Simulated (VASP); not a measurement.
**K2MnRu2: single point with PBE**

The system is K2MnRu2.

```
Mn Ru K
1.0
     0.00000    0.00000    5.91925
     6.64060    0.00000    0.00000
     3.32030    6.05241   -2.95963
Mn Ru K
2 4 4
Direct
  0.25000 0.00000 0.00000
  0.75000 0.00000 0.00000
  0.89650 0.29880 0.79300
  0.10350 0.70120 0.20700
  0.60350 0.09180 0.20700
  0.39650 0.90820 0.79300
  0.14780 0.19720 0.29560
  0.85220 0.80280 0.70440
  0.35220 0.49280 0.70440
  0.64780 0.50720 0.29560
```

- Program: VASP 6.6.1
- Task: single point
- Functional: PBE
- Potentials or basis: VASP PAW PBE potentials, release 64 (Mn_pv, Ru_pv, K_sv)
- Cutoff: 500 eV
- k mesh: 5 × 5 × 5
- Occupations: gaussian, width 0.0138 eV
- Spin: no spin polarisation
- Dipole correction: no
- Further INCAR settings: ALGO = Normal; EDIFF = 1e-06; NBANDS = 70

The pressure is 0.0 GPa and the largest force is 3.156 eV/Å. The band gap on the k mesh is zero (bands 59 and 60 overlap by 0.25 eV).

Forces in eV/Å, atoms in the order of the input:
```
Mn   0.000  0.000  0.000
Mn   0.000  0.000  0.000
Ru  -2.389  2.062  0.000
Ru   2.389 -2.062  0.000
Ru  -2.389 -2.062  0.000
Ru   2.389  2.062  0.000
K   -0.021 -0.092  0.000
K    0.021  0.092  0.000
K   -0.021  0.092  0.000
K    0.021 -0.092  0.000
```

Stress tensor (GPa, compression positive):
```
-0.54  0.00  0.00
 0.00  0.45  0.00
 0.00  0.00  0.20
```

Levels at points of the mesh, in eV from the Fermi level:
```
           k point  band 57  band 58  band 59  band 60  band 61  band 62
(0.00, 0.00, 0.00)    -0.38    -0.25    -0.04     0.11     0.22     0.42
```

It took 21 min on 1 thread of Intel Xeon 8259CL, with other jobs on the host, peak memory 0.57 GiB.

Caveat: the run has no spin polarisation; forces of over 1 eV/Å act on the atoms, so gaps and moduli don't describe the material at rest. Spin polarisation is off, so any magnetic state and its effect on volume and gap are missing.
